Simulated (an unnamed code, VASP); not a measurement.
# Two plane-wave programs on BAs

```xyz
2
Lattice="0.0000 2.3805 2.4190 2.3805 0.0000 2.4190 2.3805 2.3805 0.0000" Properties=species:S:1:pos:R:3 pbc="T T T"
B     0.0000    0.0000    0.0000
As    1.1903    1.1903    1.2095
```

Change from the starting cell: strained cell.

Alike in both runs: functional PBE; k mesh 8 × 8 × 8; occupations gaussian, width 0.02 eV; no spin polarisation.

The unnamed code relaxed the structure, and its values are those at the end. VASP's run is a single point on that final structure, the one shown.

|  | VASP | unnamed code |
| --- | --- | --- |
| version | VASP 6.6.1 | unnamed code |
| potentials or method | VASP PAW PBE potentials, release 64 (B, As) | scalar-relativistic, plane waves, PAW |
| plane-wave cutoff (eV) | 500 | 420 |
| valence electrons in the cell | 8 | 18 |

VASP gave:

| Item | Value |
| --- | --- |
| gap on the k mesh at the Fermi level (eV) | 1.07 |
| least direct gap on the mesh (eV) | 3.18 |
| pressure (GPa) | 2.6 |

Question: Which values does the unnamed code return?

Answer: gap on the k mesh at the Fermi level (eV): 1.08; least direct gap on the mesh (eV): 3.19; pressure (GPa): 1.9.

VASP's potentials hold 8 valence electrons a cell and the unnamed code's 18, so a difference there can come from the potentials and not from the codes. The unnamed code's warnings: stress scf threshold loose.

How long it took:

|  | unnamed code | VASP |
| --- | --- | --- |
| wall time | 3.8 s | not given |
| run on | 3 threads | 1 core |
| processor | Intel Xeon at 2.6 GHz (Ice Lake) | Intel Xeon 8259CL |
| launch command | `dft run input.yaml --threads 3 --pin off --max-ram 6144MiB --backend cpu --events-out ev --progress --plain --runs-dir out` | `mpirun -np 1 vasp_std > vasp.out` |

Each time is that of a single run on a host shared with other jobs, which can slow it. The unnamed code's time covers its whole relaxation. The unnamed code was a development build. These times show the scale of the cost.
